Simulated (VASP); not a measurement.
# InP in VASP: single point with PBE

Aim: the single point of InP with PBE.

All numbers are computed with VASP 6.6.1; they aren't measurements. Logs are shortened: lines on timing, memory, paths and dates and some standing lists are left out, and cuts for length are marked.

## Step 1: The cell of the first run

The cell holds a slab with vacuum, 12 atoms: a = 4.214 Å, b = 8.429 Å, c = 31.324 Å, α = 90.00°, β = 90.00°, γ = 90.00°.

## Step 2: Single point, PBE

Contents of INCAR:

```
ALGO     = Normal         # electronic algorithm
DIPOL    = 0.5 0.5 0.368
EDIFF    = 1E-6           # SCF threshold, eV
ENCUT    = 400            # plane-wave cutoff, eV
GGA      = PE             # functional
GGA_COMPAT= F            
IDIPOL   = 3            
ISIF     = 2              # what is computed and relaxed
ISMEAR   = 0              # smearing method
LASPH    = T              # aspherical terms in the spheres
LCHARG   = T              # write CHGCAR
LDIPOL   = T            
LELF     = T              # ELF
LREAL    = F              # projectors in reciprocal space
LVACPOTAV= T            
LVHAR    = T            
LWAVE    = F              # write WAVECAR
NBANDS   = 66             # bands
NELM     = 120            # most SCF steps
NELMDL   = -8           
PREC     = Accurate       # precision mode
SIGMA    = 0.1            # smearing width, eV
```

Contents of KPOINTS:

```
k-points
0
Gamma
  8 4 1
```

Contents of POSCAR:

```
InP
1.0
    4.2144047896      0.0000000000      0.0000000000
    0.0000000000      8.4288095792      0.0000000000
    0.0000000000      0.0000000000     31.3236795114
P In
6 6
Direct
   -0.0034625486      0.0866318391      0.2536105290
   -0.0035769852      0.8303731050      0.2535879000
    0.4964662880     -0.0415817261      0.3541720197
    0.4964619765      0.4584306940      0.3337771538
   -0.0035580773      0.6919355928      0.4388631333
   -0.0035661445      0.2252026963      0.4389030823
    0.4963982975      0.7387213669      0.2965282950
    0.4965494156      0.1781116592      0.2965542722
   -0.0035424273      0.4584677039      0.3833060396
   -0.0035333473     -0.0413682265      0.3986402295
    0.4964409345      0.2581052796      0.4855988515
    0.4964345681      0.6597640068      0.4855767556
```

Potentials or basis: VASP PAW PBE potentials, release 64 (P, In_d).

Command:

```sh
> cat potpaw_PBE.64/P/POTCAR potpaw_PBE.64/In_d/POTCAR > POTCAR
> mpirun -np 1 vasp_std > vasp.out
```

OUTCAR:

```text
EDIFF = 1E-6
   ENCUT = 400
   GGA = PE
   ISIF = 2
   ISMEAR = 0
   LASPH = T
   LREAL = F
   NELM = 120
   NELMDL = -8
   PREC = Accurate

 ion  position               nearest neighbor table
   1  0.997  0.087  0.254-   2 2.16   8 2.62   8 2.62
   2  0.996  0.830  0.254-   1 2.16   7 2.62   7 2.62
   3  0.496  0.958  0.354-  10 2.53  10 2.53   8 2.59   7 2.59
   4  0.496  0.458  0.334-   9 2.62   9 2.62   8 2.63   7 2.63
   5  0.996  0.692  0.439-  10 2.58  12 2.58  12 2.58   9 2.63
   6  0.996  0.225  0.439-  10 2.58  11 2.58  11 2.58   9 2.63
   7  0.496  0.739  0.297-   3 2.59   2 2.62   2 2.62   4 2.63   8 3.70
   8  0.497  0.178  0.297-   3 2.59   1 2.62   1 2.62   4 2.63   7 3.70
   9  0.996  0.458  0.383-   4 2.62   4 2.62   6 2.63   5 2.63
  10  0.996  0.959  0.399-   3 2.53   3 2.53   6 2.58   5 2.58
  11  0.496  0.258  0.486-   6 2.58   6 2.58  12 3.39
  12  0.496  0.660  0.486-   5 2.58   5 2.58  11 3.39

  LATTYP: Found a simple orthorhombic cell.
 ALAT       =     4.2144047896
 B/A-ratio  =     2.0000000000
 C/A-ratio  =     7.4325275039

  Lattice vectors:

 A1 = (   4.2144047896,   0.0000000000,   0.0000000000)
 A2 = (   0.0000000000,   8.4288095792,   0.0000000000)
 A3 = (   0.0000000000,   0.0000000000,  31.3236795114)

Analysis of symmetry for initial positions (statically):
=====================================================================
 Subroutine PRICEL returns:
 Original cell was already a primitive cell.

 Routine SETGRP: Setting up the symmetry group for a
 simple orthorhombic supercell.

 Subroutine GETGRP returns: Found  1 space group operations
 (whereof  1 operations were pure point group operations)
 out of a pool of  8 trial point group operations.

The static configuration has the point symmetry C_1 .

Analysis of symmetry for dynamics (positions and initial velocities):
=====================================================================
 Subroutine PRICEL returns:
 Original cell was already a primitive cell.

 Routine SETGRP: Setting up the symmetry group for a
 simple orthorhombic supercell.

 Subroutine GETGRP returns: Found  1 space group operations
 (whereof  1 operations were pure point group operations)
 out of a pool of  8 trial point group operations.

The dynamic configuration has the point symmetry C_1 .

 Subroutine INISYM returns: Found  1 space group operations
 (whereof  1 operations are pure point group operations),
 and found     1 'primitive' translations

----------------------------------------------------------------------------------------

                                     Primitive cell

  volume of cell :    1112.6928

  direct lattice vectors                    reciprocal lattice vectors
     4.214404790  0.000000000  0.000000000     0.237281431  0.000000000  0.000000000
     0.000000000  8.428809579  0.000000000     0.000000000  0.118640716  0.000000000
     0.000000000  0.000000000 31.323679511     0.000000000  0.000000000  0.031924730

  length of vectors
     4.214404790  8.428809579 31.323679511     0.237281431  0.118640716  0.031924730

  position of ions in fractional coordinates (direct lattice)
     0.996537451  0.086631839  0.253610529
     0.996423015  0.830373105  0.253587900
     0.496466288  0.958418274  0.354172020
     0.496461977  0.458430694  0.333777154
     0.996441923  0.691935593  0.438863133
     0.996433856  0.225202696  0.438903082
     0.496398298  0.738721367  0.296528295
     0.496549416  0.178111659  0.296554272
     0.996457573  0.458467704  0.383306040
     0.996466653  0.958631774  0.398640230
     0.496440935  0.258105280  0.485598852
     0.496434568  0.659764007  0.485576756

  ion indices of the primitive-cell ions
   primitive index   ion index
                 1           1
                 2           2
                 3           3
                 4           4
                 5           5
                 6           6
                 7           7
                 8           8
                 9           9
                10          10
                11          11
                12          12

----------------------------------------------------------------------------------------

 KPOINTS: k-points

Automatic generation of k-mesh.
 Grid dimensions read from file:
 generate k-points for:    8    4    1

 Generating k-lattice:

  Cartesian coordinates                     Fractional coordinates (reciprocal lattice)
     0.029660179  0.000000000  0.000000000     0.125000000  0.000000000  0.000000000
     0.000000000  0.029660179  0.000000000     0.000000000  0.250000000  0.000000000
     0.000000000  0.000000000  0.031924730     0.000000000  0.000000000  1.000000000

  Length of vectors
     0.029660179  0.029660179  0.031924730

  Shift w.r.t. Gamma in fractional coordinates (k-lattice)
     0.000000000  0.000000000  0.000000000

 Subroutine IBZKPT returns following result:
 ===========================================

 Found     18 irreducible k-points:

 Following reciprocal coordinates:
            Coordinates               Weight
  0.000000  0.000000  0.000000      1.000000
  0.125000  0.000000  0.000000      2.000000
  0.250000  0.000000  0.000000      2.000000
  0.375000  0.000000  0.000000      2.000000
  0.500000  0.000000  0.000000      1.000000
  0.000000  0.250000  0.000000      2.000000
[... 10 lines left out ...]
  0.375000  0.500000  0.000000      2.000000
  0.500000  0.500000  0.000000      1.000000
   k-points           NKPTS =     18   k-points in BZ     NKDIM =     18   number of bands    NBANDS=     66
   number of dos      NEDOS =    301   number of ions     NIONS =     12
   total plane-waves  NPLWV = 329280
   dimension x,y,z NGX =    28 NGY =   56 NGZ =  210
   dimension x,y,z NGXF=    56 NGYF=  112 NGZF=  420
   ions per type =               6   6
   NGX,Y,Z   is equivalent  to a cutoff of  11.05, 11.05, 11.15 a.u.
   NGXF,Y,Z  is equivalent  to a cutoff of  22.09, 22.09, 22.29 a.u.
 SYSTEM =  unknown system
   PREC   = accura    normal or accurate (medium, high low for compatibility)
   ISTART =      0    job   : 0-new  1-cont  2-samecut
   ICHARG =      2    charge: 1-file 2-atom 10-const
   ISPIN  =      1    spin polarized calculation?
   LNONCOLLINEAR =      F non collinear calculations
   LSORBIT =      F    spin-orbit coupling
   LASPH  =      T    aspherical Exc in radial PAW
   ENCUT  =  400.0 eV  29.40 Ry    5.42 a.u.   6.87 13.75 51.08*2*pi/ulx,y,z
   NELM   =    120;   NELMIN=  2; NELMDL= -8     # of ELM steps
   EDIFF  = 0.1E-05   stopping-criterion for ELM
   LREAL  =      F    real-space projection
   EDIFFG = 0.1E-04   stopping-criterion for IOM
   NSW    =      0    number of steps for IOM
   IBRION =     -1    ionic relax: 0-MD 1-quasi-New 2-CG
   NFREE  =      0    steps in history (QN), initial steepest desc. (CG)
   ISIF   =      2    stress and relaxation
   ISYM   =      2    0-nonsym 1-usesym 2-fastsym
   POTIM  = 0.5000    time-step for ionic-motion
   TEBEG  =    0.0;   TEEND  =   0.0 temperature during run
   PSTRESS=    0.0 pullay stress
   NELECT =     108.0000    total number of electrons
   NUPDOWN=      -1.0000    fix difference up-down
   EMIN   =  10.00;   EMAX   =-10.00  energy-range for DOS
   EFERMI =   0.00;   METHOD = LEGACY
   ISMEAR =     0;   SIGMA  =   0.10  broadening in eV -4-tet -1-fermi 0-gaus
   EFERMI_NEDOS =   21; number of points for ismear=-14 and -15
   IALGO  =     38    algorithm
   IMIX   =      4    mixing-type and parameters
     AMIX     =   0.40;   BMIX     =  1.00
     AMIX_MAG =   1.60;   BMIX_MAG =  1.00
  volume/ion in A,a.u.               =      92.72       625.74
  Fermi-wavevector in a.u.,A,eV,Ry     =   0.752358  1.421750  7.701469  0.566042
  Thomas-Fermi vector in A             =   1.849550
   LORBIT       =      0    0 simple, 1 ext, 2 COOP (PROOUT), +10 PAW based schemes
   GGA     = PE    functional components
   LHFCALC =     F    Hartree Fock is set to
   AEXX    =    0.0000 exact exchange contribution
   IVDW    =     0    specifies the selected vdW correction
   LEPSILON=     F    determine dielectric tensor
   LRPA    =     F    only Hartree local field effects (RPA)
 non-spin polarized calculation
 Gauss-broadening in eV      SIGMA  =   0.10
  energy-cutoff  :      400.00
  volume of cell :     1112.69
 maximum number of plane-waves:     20282
 NGX is ok and might be reduce to    28

 dipolmoment           0.000000      0.000000      0.019565 electrons x Angstroem

 number of electron     108.0000032 magnetization

 dipolmoment           0.000000      0.000000     -0.206414 electrons x Angstroem

 Free energy of the ion-electron system (eV)
  ---------------------------------------------------
  ext. energy  EPLUGINS =         0.00000000
  ---------------------------------------------------
  free energy    TOTEN  =       -46.37580103 eV

  energy without entropy =      -46.32974604  energy(sigma->0) =      -46.35277354

 E-fermi :  -1.8484     XC(G=0):  -3.0852

 val. band max:       -1.8511597026   @ k =   0.2500   0.2500   0.0000
 cond. band min:      -1.8170949309   @ k =   0.3750  -0.2500   0.0000
 fundamental gap:      0.0340647717
 Fermi energy:        -1.8483744893

 k-point     1 :       0.0000    0.0000    0.0000
  band No.  band energies     occupation
      1     -16.5817      2.00000
      2     -16.5731      2.00000
      3     -16.5131      2.00000
      4     -16.4870      2.00000
      5     -16.4328      2.00000
      6     -16.4191      2.00000
[... 58 lines left out ...]
     65       1.7827      0.00000
     66       2.0903      0.00000

 k-point     2 :       0.1250    0.0000    0.0000
  band No.  band energies     occupation
      1     -16.5761      2.00000
      2     -16.5745      2.00000
      3     -16.5156      2.00000
      4     -16.4882      2.00000
      5     -16.4317      2.00000
      6     -16.4218      2.00000
[... 58 lines left out ...]
     65       1.8237      0.00000
     66       1.9754      0.00000

 k-point     3 :       0.2500    0.0000    0.0000
  band No.  band energies     occupation
      1     -16.5785      2.00000
      2     -16.5691      2.00000
      3     -16.5242      2.00000
      4     -16.4810      2.00000
      5     -16.4311      2.00000
      6     -16.4281      2.00000
[... 1024 lines left out ...]
     65       2.0875      0.00000
     66       2.1831      0.00000

 k-point    18 :       0.5000    0.5000    0.0000
  band No.  band energies     occupation
      1     -16.5867      2.00000
      2     -16.5809      2.00000
      3     -16.5051      2.00000
      4     -16.4674      2.00000
      5     -16.4488      2.00000
      6     -16.4381      2.00000
[... 58 lines left out ...]
     65       1.7909      0.00000
     66       2.1103      0.00000

------------------------ aborting loop because EDIFF is reached ----------------------------------------

  FORCE on cell =-STRESS in cart. coord.  units (eV):
  Direction    XX          YY          ZZ          XY          YZ          ZX
  --------------------------------------------------------------------------------------
  -------------------------------------------------------------------------------------
  Total        1.6451090     -4.0719835      1.3599339     -0.0003442     -0.0009324      0.0012983
  in kB        2.3688087     -5.8632893      1.9581823     -0.0004956     -0.0013425      0.0018694
  external PRESSURE =      -0.5120994 kB  Pullay stress =       0.0000000 kB

 VOLUME and BASIS-vectors are now :
 -----------------------------------------------------------------------------
  energy-cutoff  :      400.00
  volume of cell :     1112.69
      direct lattice vectors                 reciprocal lattice vectors
     4.214404790  0.000000000  0.000000000     0.237281431  0.000000000  0.000000000
     0.000000000  8.428809579  0.000000000     0.000000000  0.118640716  0.000000000
     0.000000000  0.000000000 31.323679511     0.000000000  0.000000000  0.031924730

 POSITION                                       TOTAL-FORCE (eV/Angst)
 -----------------------------------------------------------------------------------
      4.19981      0.73020      7.94401        -0.001086     -0.060485      0.001382
      4.19933      6.99906      7.94331        -0.000568      0.059033      0.004518
      2.09231      8.07833     11.09397        -0.000649     -0.000852      0.020148
      2.09229      3.86403     10.45513        -0.000758      0.000375      0.030650
      4.19941      5.83219     13.74681        -0.000744      0.320751     -0.263201
      4.19938      1.89819     13.74806        -0.000398     -0.325045     -0.262847
      2.09202      6.22654      9.28836         0.000572      0.011612     -0.019806
      2.09266      1.50127      9.28917         0.000587     -0.007235     -0.020494
      4.19948      3.86434     12.00656         0.000897     -0.000846     -0.175223
      4.19951      8.08012     12.48688        -0.000456     -0.002379     -0.061858
      2.09220      2.17552     15.21074         0.001140      0.662851      0.371964
      2.09218      5.56103     15.21005         0.001462     -0.657780      0.374766
 -----------------------------------------------------------------------------------
    total drift:                                0.010678      0.001123      0.001277

  FREE ENERGIE OF THE ION-ELECTRON SYSTEM (eV)
  ---------------------------------------------------
  free  energy   TOTEN  =       -46.3758010336 eV

  energy  without entropy=      -46.3297460380  energy(sigma->0) =      -46.35277354

 vacuum level on the upper side and lower side of the slab         2.275         3.327
```

Wall time 80 min (1 thread of Oxide Virtual Turin-like, shared host); peak memory 1.1 GiB.

What came out:

```
Free energy            : -46.3758 eV
Largest force          : 0.760 eV/Å
Band gap on the k mesh : zero (bands 54 and 55 overlap by 0.25 eV)
```

Forces in eV/Å, atoms in the order of the input:
```
P   -0.001 -0.060  0.001
P   -0.001  0.059  0.005
P   -0.001 -0.001  0.020
P   -0.001  0.000  0.031
P   -0.001  0.321 -0.263
P    0.000 -0.325 -0.263
In   0.001  0.012 -0.020
In   0.001 -0.007 -0.020
In   0.001 -0.001 -0.175
In   0.000 -0.002 -0.062
In   0.001  0.663  0.372
In   0.001 -0.658  0.375
```

Levels at points of the mesh, in eV from the Fermi level:
| k point | band 52 | band 53 | band 54 | band 55 | band 56 | band 57 |
| --- | --- | --- | --- | --- | --- | --- |
| (0.00, 0.00, 0.00) | -0.55 | -0.48 | -0.11 | 0.27 | 0.42 | 1.18 |
| (0.50, 0.00, 0.00) | -1.27 | -0.96 | -0.37 | -0.03 | 0.19 | 1.22 |
| (0.00, 0.50, 0.00) | -0.66 | -0.14 | -0.04 | 0.03 | 0.89 | 1.51 |
| (0.50, 0.50, 0.00) | -1.57 | -0.93 | -0.21 | -0.17 | 0.90 | 2.06 |

Caveat: spin-orbit coupling is left out, which moves the levels of the heavy elements.

The gap in the log of VASP goes by the Fermi energy; the results here count the filled bands.